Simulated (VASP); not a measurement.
# MnS (Fm-3m) in VASP: a series of runs

Runs on MnS. Level: PBE. Tasks: single point.

Program: VASP 6.6.1. These are calculated values, not measurements. Logs are shortened: lines on timing, memory, paths and dates and some standing lists are left out, and cuts for length are marked.

### Step 1. The cell of the first run

It takes space group Fm-3m (No. 225, cubic). The conventional cell has a = 5.086 Å, b = 5.086 Å, c = 5.086 Å, α = 90.00°, β = 90.00°, γ = 90.00°. Mn (site symmetry m-3m) has 6 S at 2.54 Å within 3.4 Å. Within 3.4 Å of S (site symmetry m-3m) lie 6 Mn at 2.54 Å.

### Step 2. Single point, PBE

The input, INCAR:

```
SYSTEM = MnS
PREC = Accurate
ENCUT = 520
EDIFF = 1E-6
ISMEAR = 0
SIGMA = 0.05
LREAL = .FALSE.
LASPH = .TRUE.
NELM = 80
ALGO = Normal
ISIF = 2
LWAVE = .FALSE.
LCHARG = .FALSE.
GGA = PE
NBANDS = 16
```

The input, KPOINTS:

```
regular mesh
0
G
  12 12 12
  0 0 0
```

The input, POSCAR:

```
MnS
1.0
    0.0000000000      2.5431237759      2.5431237759
    2.5431237759      0.0000000000      2.5431237759
    2.5431237759      2.5431237759      0.0000000000
Mn S
1 1
Direct
    0.0000000000      0.0000000000      0.0000000000
    0.5000000000      0.5000000000      0.5000000000
```

Potentials or basis: VASP PAW PBE potentials, release 64 (Mn_pv, S).

Command:

```sh
> cat potpaw_PBE.64/Mn_pv/POTCAR potpaw_PBE.64/S/POTCAR > POTCAR
> mpirun -np 1 vasp_std > vasp.out
```

OUTCAR:

```text
SYSTEM = MnS
   PREC = Accurate
   ENCUT = 520
   EDIFF = 1E-6
   ISMEAR = 0
   LREAL = .FALSE.
   LASPH = .TRUE.
   NELM = 80
   ISIF = 2
   GGA = PE

 ion  position               nearest neighbor table
   1  0.000  0.000  0.000-   2 2.54   2 2.54   2 2.54   2 2.54   2 2.54   2 2.54
   2  0.500  0.500  0.500-   1 2.54   1 2.54   1 2.54   1 2.54   1 2.54   1 2.54

  LATTYP: Found a face centered cubic cell.
 ALAT       =     5.0862475518

  Lattice vectors:

 A1 = (   0.0000000000,   2.5431237759,   2.5431237759)
 A2 = (   2.5431237759,   0.0000000000,   2.5431237759)
 A3 = (   2.5431237759,   2.5431237759,   0.0000000000)

Analysis of symmetry for initial positions (statically):
=====================================================================
 Subroutine PRICEL returns:
 Original cell was already a primitive cell.

 Routine SETGRP: Setting up the symmetry group for a
 face centered cubic supercell.

 Subroutine GETGRP returns: Found 48 space group operations
 (whereof 48 operations were pure point group operations)
 out of a pool of 48 trial point group operations.

The static configuration has the point symmetry O_h .

Analysis of symmetry for dynamics (positions and initial velocities):
=====================================================================
 Subroutine PRICEL returns:
 Original cell was already a primitive cell.

 Routine SETGRP: Setting up the symmetry group for a
 face centered cubic supercell.

 Subroutine GETGRP returns: Found 48 space group operations
 (whereof 48 operations were pure point group operations)
 out of a pool of 48 trial point group operations.

The dynamic configuration has the point symmetry O_h .

 Subroutine INISYM returns: Found 48 space group operations
 (whereof 48 operations are pure point group operations),
 and found     1 'primitive' translations

----------------------------------------------------------------------------------------

                                     Primitive cell

  volume of cell :      32.8952

  direct lattice vectors                    reciprocal lattice vectors
     0.000000000  2.543123776  2.543123776    -0.196608598  0.196608598  0.196608598
     2.543123776  0.000000000  2.543123776     0.196608598 -0.196608598  0.196608598
     2.543123776  2.543123776  0.000000000     0.196608598  0.196608598 -0.196608598

  length of vectors
     3.596520135  3.596520135  3.596520135     0.340536081  0.340536081  0.340536081

  position of ions in fractional coordinates (direct lattice)
     0.000000000  0.000000000  0.000000000
     0.500000000  0.500000000  0.500000000

  ion indices of the primitive-cell ions
   primitive index   ion index
                 1           1
                 2           2

----------------------------------------------------------------------------------------

 KPOINTS: regular mesh

Automatic generation of k-mesh.
 Grid dimensions read from file:
 generate k-points for:   12   12   12

 Generating k-lattice:

  Cartesian coordinates                     Fractional coordinates (reciprocal lattice)
    -0.016384050  0.016384050  0.016384050     0.083333333  0.000000000  0.000000000
     0.016384050 -0.016384050  0.016384050     0.000000000  0.083333333  0.000000000
     0.016384050  0.016384050 -0.016384050     0.000000000  0.000000000  0.083333333

  Length of vectors
     0.028378007  0.028378007  0.028378007

  Shift w.r.t. Gamma in fractional coordinates (k-lattice)
     0.000000000  0.000000000  0.000000000

 Subroutine IBZKPT returns following result:
 ===========================================

 Found     72 irreducible k-points:

 Following reciprocal coordinates:
            Coordinates               Weight
  0.000000  0.000000  0.000000      1.000000
  0.083333  0.000000  0.000000      8.000000
  0.166667  0.000000  0.000000      8.000000
  0.250000  0.000000  0.000000      8.000000
  0.333333  0.000000  0.000000      8.000000
  0.416667  0.000000  0.000000      8.000000
[... 16 lines left out ...]
  0.500000  0.166667  0.000000     24.000000
 -0.416667  0.166667  0.000000     24.000000
 [... further k-points ...]
   k-points           NKPTS =     72   k-points in BZ     NKDIM =     72   number of bands    NBANDS=     16
   number of dos      NEDOS =    301   number of ions     NIONS =      2
   total plane-waves  NPLWV =  21952
   dimension x,y,z NGX =    28 NGY =   28 NGZ =   28
   dimension x,y,z NGXF=    56 NGYF=   56 NGZF=   56
   ions per type =               1   1
   NGX,Y,Z   is equivalent  to a cutoff of  12.94, 12.94, 12.94 a.u.
   NGXF,Y,Z  is equivalent  to a cutoff of  25.89, 25.89, 25.89 a.u.
 SYSTEM =  MnS
   PREC   = accura    normal or accurate (medium, high low for compatibility)
   ISTART =      0    job   : 0-new  1-cont  2-samecut
   ICHARG =      2    charge: 1-file 2-atom 10-const
   ISPIN  =      1    spin polarized calculation?
   LNONCOLLINEAR =      F non collinear calculations
   LSORBIT =      F    spin-orbit coupling
   LASPH  =      T    aspherical Exc in radial PAW
   ENCUT  =  520.0 eV  38.22 Ry    6.18 a.u.   6.69  6.69  6.69*2*pi/ulx,y,z
   NELM   =     80;   NELMIN=  2; NELMDL= -5     # of ELM steps
   EDIFF  = 0.1E-05   stopping-criterion for ELM
   LREAL  =      F    real-space projection
   EDIFFG = 0.1E-04   stopping-criterion for IOM
   NSW    =      0    number of steps for IOM
   IBRION =     -1    ionic relax: 0-MD 1-quasi-New 2-CG
   NFREE  =      0    steps in history (QN), initial steepest desc. (CG)
   ISIF   =      2    stress and relaxation
   ISYM   =      2    0-nonsym 1-usesym 2-fastsym
   POTIM  = 0.5000    time-step for ionic-motion
   TEBEG  =    0.0;   TEEND  =   0.0 temperature during run
   PSTRESS=    0.0 pullay stress
   NELECT =      19.0000    total number of electrons
   NUPDOWN=      -1.0000    fix difference up-down
   EMIN   =  10.00;   EMAX   =-10.00  energy-range for DOS
   EFERMI =   0.00;   METHOD = LEGACY
   ISMEAR =     0;   SIGMA  =   0.05  broadening in eV -4-tet -1-fermi 0-gaus
   EFERMI_NEDOS =   21; number of points for ismear=-14 and -15
   IALGO  =     38    algorithm
   IMIX   =      4    mixing-type and parameters
     AMIX     =   0.40;   BMIX     =  1.00
     AMIX_MAG =   1.60;   BMIX_MAG =  1.00
  volume/ion in A,a.u.               =      16.45       110.99
  Fermi-wavevector in a.u.,A,eV,Ry     =   1.363375  2.576404 25.290378  1.858790
  Thomas-Fermi vector in A             =   2.489783
   LORBIT       =      0    0 simple, 1 ext, 2 COOP (PROOUT), +10 PAW based schemes
   GGA     = PE    functional components
   LHFCALC =     F    Hartree Fock is set to
   AEXX    =    0.0000 exact exchange contribution
   IVDW    =     0    specifies the selected vdW correction
   LEPSILON=     F    determine dielectric tensor
   LRPA    =     F    only Hartree local field effects (RPA)
 non-spin polarized calculation
 Gauss-broadening in eV      SIGMA  =   0.05
  energy-cutoff  :      520.00
  volume of cell :       32.90
 maximum number of plane-waves:       911
   NGX = 13   NGY = 13   NGZ = 13

 number of electron      19.0000014 magnetization

 Free energy of the ion-electron system (eV)
  ---------------------------------------------------
  ext. energy  EPLUGINS =         0.00000000
  ---------------------------------------------------
  free energy    TOTEN  =       -12.23497892 eV

  energy without entropy =      -12.21800039  energy(sigma->0) =      -12.22648965

 E-fermi :   6.8742     XC(G=0): -11.0855

 val. band max:        6.8728651929   @ k =   0.4167   0.0000   0.0000
 cond. band min:       6.8745299277   @ k =  -0.4167   0.4167   0.0000
 fundamental gap:      0.0016647349
 Fermi energy:         6.8741737080

 k-point     1 :       0.0000    0.0000    0.0000
  band No.  band energies     occupation
      1     -40.9574      2.00000
      2     -40.9574      2.00000
      3     -40.9574      2.00000
      4      -7.8781      2.00000
      5       5.1581      2.00000
      6       5.1581      2.00000
[... 8 lines left out ...]
     15      16.5451      0.00000
     16      16.5452      0.00000

 k-point     2 :       0.0833    0.0000    0.0000
  band No.  band energies     occupation
      1     -40.9583      2.00000
      2     -40.9575      2.00000
      3     -40.9575      2.00000
      4      -7.8040      2.00000
      5       4.5029      2.00000
      6       4.7299      2.00000
[... 8 lines left out ...]
     15      16.5179      0.00000
     16      16.5179      0.00000

 k-point     3 :       0.1667    0.0000    0.0000
  band No.  band energies     occupation
      1     -40.9608      2.00000
      2     -40.9579      2.00000
      3     -40.9579      2.00000
      4      -7.5908      2.00000
      5       3.3476      2.00000
      6       4.1420      2.00000
[... 8 lines left out ...]
     15      16.1424      0.00000
     16      16.1424      0.00000

 k-point     4 :       0.2500    0.0000    0.0000
  band No.  band energies     occupation
      1     -40.9641      2.00000
      2     -40.9583      2.00000
      3     -40.9583      2.00000
      4      -7.2686      2.00000
      5       2.1453      2.00000
      6       3.6410      2.00000
[... 8 lines left out ...]
     15      15.2009      0.00000
     16      15.2009      0.00000

 k-point     5 :       0.3333    0.0000    0.0000
  band No.  band energies     occupation
      1     -40.9675      2.00000
      2     -40.9588      2.00000
      3     -40.9588      2.00000
      4      -6.8982      2.00000
      5       1.0931      2.00000
      6       3.2667      2.00000
[... 8 lines left out ...]
     15      14.2150      0.00000
     16      15.8504      0.00000

 k-point     6 :       0.4167    0.0000    0.0000
  band No.  band energies     occupation
      1     -40.9700      2.00000
      2     -40.9591      2.00000
      3     -40.9591      2.00000
      4      -6.5832      2.00000
      5       0.3529      2.00000
      6       3.0363      2.00000
[... 8 lines left out ...]
     15      13.4837      0.00000
     16      16.8255      0.00000

 k-point     7 :       0.5000    0.0000    0.0000
  band No.  band energies     occupation
      1     -40.9709      2.00000
      2     -40.9593      2.00000
      3     -40.9593      2.00000
      4      -6.4553      2.00000
      5       0.0808      2.00000
      6       2.9587      2.00000
[... 8 lines left out ...]
     15      13.2043      0.00000
     16      17.2132      0.00000

 k-point     8 :       0.0833    0.0833    0.0000
  band No.  band energies     occupation
      1     -40.9582      2.00000
      2     -40.9577      2.00000
      3     -40.9577      2.00000
      4      -7.7800      2.00000
      5       4.1768      2.00000
      6       4.8087      2.00000
[... 8 lines left out ...]
     15      16.4404      0.00000
     16      16.4404      0.00000

 k-point     9 :       0.1667    0.0833    0.0000
  band No.  band energies     occupation
      1     -40.9601      2.00000
      2     -40.9581      2.00000
      3     -40.9579      2.00000
      4      -7.6152      2.00000
      5       3.4050      2.00000
      6       4.2798      2.00000
[... 8 lines left out ...]
     15      16.0142      0.00000
     16      16.2790      0.00000
[... 172 lines left out ...]
 k-point    19 :       0.1667    0.1667    0.0000
  band No.  band energies     occupation
      1     -40.9605      2.00000
      2     -40.9587      2.00000
      3     -40.9586      2.00000
      4      -7.5062      2.00000
      5       2.9445      2.00000
      6       4.3341      2.00000
[... 8 lines left out ...]
     15      15.1476      0.00000
     16      16.3976      0.00000

 k-point    20 :       0.2500    0.1667    0.0000
  band No.  band energies     occupation
      1     -40.9627      2.00000
      2     -40.9593      2.00000
      3     -40.9591      2.00000
      4      -7.2795      2.00000
      5       2.3235      2.00000
      6       3.8711      2.00000
[... 8 lines left out ...]
     15      14.6468      0.00000
     16      16.3307      0.00000

 k-point    21 :       0.3333    0.1667    0.0000
  band No.  band energies     occupation
      1     -40.9655      2.00000
      2     -40.9598      2.00000
      3     -40.9597      2.00000
      4      -6.9735      2.00000
      5       1.6339      2.00000
      6       3.2750      2.00000
[... 8 lines left out ...]
     15      14.8434      0.00000
     16      15.9194      0.00000

 k-point    22 :       0.4167    0.1667    0.0000
  band No.  band energies     occupation
      1     -40.9680      2.00000
      2     -40.9605      2.00000
      3     -40.9601      2.00000
      4      -6.6569      2.00000
      5       0.9780      2.00000
      6       2.8397      2.00000
[... 8 lines left out ...]
     15      15.2984      0.00000
     16      15.4955      0.00000

 k-point    23 :       0.5000    0.1667    0.0000
  band No.  band energies     occupation
      1     -40.9695      2.00000
      2     -40.9612      2.00000
      3     -40.9601      2.00000
      4      -6.4302      2.00000
      5       0.5343      2.00000
      6       2.6086      2.00000
[... 8 lines left out ...]
     15      14.6901      0.00000
     16      16.1683      0.00000

 k-point    24 :      -0.4167    0.1667    0.0000
  band No.  band energies     occupation
      1     -40.9696      2.00000
      2     -40.9616      2.00000
      3     -40.9598      2.00000
      4      -6.3906      2.00000
      5       0.4573      2.00000
      6       2.5675      2.00000
[... 8 lines left out ...]
     15      14.2460      0.00000
     16      16.3438      0.00000

 [... further k-points ...]

------------------------ aborting loop because EDIFF is reached ----------------------------------------

  FORCE on cell =-STRESS in cart. coord.  units (eV):
  Direction    XX          YY          ZZ          XY          YZ          ZX
  --------------------------------------------------------------------------------------
  -------------------------------------------------------------------------------------
  Total       -4.3619806     -4.3619806     -4.3619806      0.0000000      0.0000000     -0.0000000
  in kB     -212.4524870   -212.4524870   -212.4524870      0.0000000      0.0000000     -0.0000000
  external PRESSURE =    -212.4524870 kB  Pullay stress =       0.0000000 kB

 VOLUME and BASIS-vectors are now :
 -----------------------------------------------------------------------------
  energy-cutoff  :      520.00
  volume of cell :       32.90
      direct lattice vectors                 reciprocal lattice vectors
     0.000000000  2.543123776  2.543123776    -0.196608598  0.196608598  0.196608598
     2.543123776  0.000000000  2.543123776     0.196608598 -0.196608598  0.196608598
     2.543123776  2.543123776  0.000000000     0.196608598  0.196608598 -0.196608598

 POSITION                                       TOTAL-FORCE (eV/Angst)
 -----------------------------------------------------------------------------------
      0.00000      0.00000      0.00000         0.000000      0.000000     -0.000000
      2.54312      2.54312      2.54312        -0.000000     -0.000000      0.000000
 -----------------------------------------------------------------------------------
    total drift:                               -0.000000      0.000000      0.000000

  FREE ENERGIE OF THE ION-ELECTRON SYSTEM (eV)
  ---------------------------------------------------
  free  energy   TOTEN  =       -12.2349789171 eV

  energy  without entropy=      -12.2180003917  energy(sigma->0) =      -12.22648965
```

Wall time 20 s (1 thread of AMD EPYC 9R45 (Zen 5), shared host); peak memory 0.15 GiB.

What came out:

```
Free energy            : -12.2350 eV
Pressure               : -21.2 GPa
Band gap on the k mesh : zero (an odd number of electrons rules out a gap without spin polarisation)
```

Caveat: the cell stands under tension; the run has no spin polarisation; semilocal functionals often make such compounds metallic where correlation or magnetic order opens a gap, which also shifts bond lengths. With open d or f shells a metallic result of PBE can be an artefact of self-interaction; +U or a hybrid may open a gap.

### Step 3. Single point, PBE, collinear spin, ferromagnetic start (15.63 Å³/atom)

This run uses another cell than the first one, of 15.63 Å³/atom.

The input, INCAR:

```
SYSTEM = MnS
PREC     = Accurate       ! precision mode
ENCUT    = 520            ! plane-wave cutoff, eV
EDIFF    = 1E-7           ! SCF threshold, eV
ISMEAR   = 0              ! smearing method
SIGMA    = 0.05           ! smearing width, eV
LREAL    = .FALSE.        ! projectors in reciprocal space
LASPH    = .TRUE.         ! aspherical terms in the spheres
NELM     = 150            ! most SCF steps
ALGO     = Normal         ! electronic algorithm
ISIF     = 2              ! what is computed and relaxed
LWAVE    = .FALSE.        ! write WAVECAR
LCHARG   = .FALSE.        ! write CHGCAR
ISPIN    = 2              ! spin polarisation
MAGMOM   = 4.56 0         ! initial moments
LORBIT   = 11             ! projections on sites
LMAXMIX  = 4              ! l up to which the mixer works
GGA      = PE             ! functional
NBANDS   = 20             ! bands
```

The input, KPOINTS:

```
Automatic mesh
0
G
  12 12 12
  0 0 0
```

The input, POSCAR:

```
MnS
1.0
    0.0000000000      2.5000273118      2.5000273118
    2.5000273118      0.0000000000      2.5000273118
    2.5000273118      2.5000273118      0.0000000000
Mn S
1 1
Direct
    0.0000000000      0.0000000000      0.0000000000
    0.5000000000      0.5000000000      0.5000000000
```

Potentials or basis: VASP PAW PBE potentials, release 64 (Mn_pv, S).

Command:

```sh
> cat potpaw_PBE.64/Mn_pv/POTCAR potpaw_PBE.64/S/POTCAR > POTCAR
> mpirun -np 1 vasp_std > vasp.out
```

Run time: 60 s. Hardware: 1 thread of AMD EPYC 9R45 (Zen 5), shared host; peak memory 0.18 GiB.

Results (log left out):

| Quantity | Value |
| --- | --- |
| Free energy | -14.0662 eV |
| Pressure | 3.6 GPa |
| Net moment | 4.30 μB per cell |
| Site moments | Mn +3.96; S +0.07 μB |
| Valence electrons inside the program's atomic spheres | Mn 11.44; S 3.75 |

Levels at points of the mesh, in eV from the Fermi level:
Spin up:
```csv
k point,band 9,band 10,band 11,band 12,band 13,band 14,band 15,band 16
"(0.00, 0.00, 0.00)",-3.33,-2.08,-2.08,-2.08,2.68,8.85,8.85,8.85
"(0.50, 0.00, 0.00)",-2.74,-2.30,0.84,0.84,2.87,5.46,5.46,10.02
"(0.50, 0.50, 0.00)",-3.00,-2.56,-2.56,-1.93,1.14,5.64,11.21,13.22
```
Spin down:
| k point | band 3 | band 4 | band 5 | band 6 | band 7 | band 8 | band 9 | band 10 | band 11 | band 12 |
| --- | --- | --- | --- | --- | --- | --- | --- | --- | --- | --- |
| (0.00, 0.00, 0.00) | -46.36 | -15.25 | -1.89 | -1.89 | -1.89 | -0.13 | -0.13 | -0.13 | -0.02 | -0.02 |
| (0.50, 0.00, 0.00) | -46.36 | -13.65 | -7.29 | -3.97 | -3.97 | 1.08 | 1.08 | 1.33 | 3.29 | 3.45 |
| (0.50, 0.50, 0.00) | -46.36 | -13.48 | -6.39 | -3.65 | -3.65 | -1.48 | 0.50 | 1.37 | 1.37 | 1.56 |

Caveat: the cell stands under pressure; a cell with one magnetic atom can't hold antiferromagnetic order, which such compounds often take; semilocal functionals often make such compounds metallic where correlation or magnetic order opens a gap, which also shifts bond lengths. With open d or f shells a metallic result of PBE can be an artefact of self-interaction; +U or a hybrid may open a gap.

[end of part 1 of 2]
